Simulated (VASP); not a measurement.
Wanted: the native input for a VASP 6.6.1 run.

| Property | Result |
| --- | --- |
| Task | single point |
| Functional | PBE |
| Potentials or basis | VASP PAW PBE potentials, release 64 (C_h, O_h) |
| Cutoff | 1000 eV |
| k mesh | 1 × 1 × 1 |
| Occupations | fermi-dirac, width 0.02 eV |
| Spin | no spin polarisation |
| Dipole correction | no |
| Further INCAR settings | LREAL = Auto; ALGO = Normal; EDIFF = 1e-06; NBANDS = 101 |

The structure of CO2 lies in POSCAR:

```
CO2
1.0
    8.4061180000      0.0000000000      0.0000000000
    0.0000000000      8.4061180000      0.0000000000
    0.0000000000      0.0000000000      8.4061180000
C O
10 20
Direct
    0.0851410456      0.0419048847      0.9435776496
    0.4299658734      0.7979193852      0.2422191047
    0.5202423945      0.1260165156      0.7598474867
    0.8192398872      0.7424445696      0.6748337140
    1.0203197684      0.5883363029      0.2736775051
    0.4175361883      0.2482468121      0.3751422678
    0.6950730808      0.3855522713      0.0788970909
    0.4379295106      0.6582400024      0.8100932560
    0.0963808238      0.4500562993      0.6927967499
   -0.0313455337      0.0842233150      0.3766968685
    0.1016507487      0.1271700728      1.0523353266
    0.0677901056     -0.0438694558      0.8354034357
    0.4501076513      0.7639662608      0.3755540514
    0.4094052007      0.8305557388      0.1083665494
    0.4156565112      0.1479432361      0.8488022032
    0.6247502235      0.1048206540      0.6702667671
    0.8026551619      0.6891091189      0.8025379840
    0.8354051549      0.7927851802      0.5462395406
    1.0462940746      0.7091194593      0.2095920714
    0.9949678968      0.4666424667      0.3364892434
    0.4558881444      0.1591630581      0.2755509951
    0.3793594705      0.3383027187      0.4743398794
    0.7414440120      0.3003330934     -0.0207049283
    0.6502226380      0.4721567668      0.1784676334
    0.4281265138      0.5355494582      0.8755107614
    0.4488278651      0.7797744548      0.7437743439
    0.0524533176      0.3232605949      0.7289730989
    0.1383143233      0.5781552872      0.6569640207
   -0.1587355091      0.1075688562      0.3259150431
    0.0961228562      0.0612301217      0.4277181863
```

The input as run:

INCAR

```
ALGO     = Normal         # electronic algorithm
EDIFF    = 1E-6           # SCF threshold, eV
ENCUT    = 1000           # plane-wave cutoff, eV
GGA      = PE             # functional
GGA_COMPAT= F            
ISIF     = 2              # what is computed and relaxed
ISMEAR   = -1             # smearing method
LASPH    = T              # aspherical terms in the spheres
LCHARG   = F              # write CHGCAR
LREAL    = Auto         
LWAVE    = F              # write WAVECAR
NBANDS   = 101            # bands
NELM     = 120            # most SCF steps
PREC     = Accurate       # precision mode
SIGMA    = 0.02           # smearing width, eV
```

KPOINTS

```
k-points
0
Gamma
  1 1 1
```

Potentials or basis: VASP PAW PBE potentials, release 64 (C_h, O_h).

Command:

```console
$ cat potpaw_PBE.64/C_h/POTCAR potpaw_PBE.64/O_h/POTCAR > POTCAR
$ mpirun -np 1 vasp_gam > vasp.out
```

It gave:

```json
{"Pressure": "0.3 GPa", "Largest force": "0.100 eV/Å"}
```

Caveat: the k points lie up to 0.75 Å⁻¹ apart.

Run time: 2.4 min on 1 thread of AMD EPYC 9R45 96-Core Processor (Zen 5), with other jobs on the host, peak memory 1.2 GiB.
